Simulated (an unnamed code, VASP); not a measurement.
Al3Pd: VASP beside the unnamed code

```
Al Pd
1.0
     3.98993    0.00000    0.00000
     0.00000    3.98993    0.00000
     0.00000    0.00000    3.98993
Al Pd
3 1
Direct
  0.00000 0.50000 0.50000
  0.50000 0.00000 0.50000
  0.50000 0.50000 0.00000
  0.00000 0.00000 0.00000
```

Alike in both runs: functional RPBE; k mesh 4 × 4 × 4; occupations gaussian, width 0.3 eV; no spin polarisation.

The unnamed code relaxed the structure, and its values are those at the end. VASP's run is a single point on that final structure, the one shown.

|  | VASP | unnamed code |
| --- | --- | --- |
| version | VASP 6.6.1 | unnamed code |
| potentials or method | VASP PAW PBE potentials, release 64 (Al, Pd), cutoff 500 eV | plane waves, PAW |
| valence electrons in the cell | 19 | 27 |

```tsv
	VASP	unnamed code	unnamed code less VASP
pressure (GPa)	-0.1	0.0	+0.14
```

VASP's potentials were made for PBE, not for RPBE. VASP's potentials hold 19 valence electrons a cell and the unnamed code's 27, so a difference there can come from the potentials and not from the codes.

The k mesh is coarse, so the values compare programs but aren't converged.
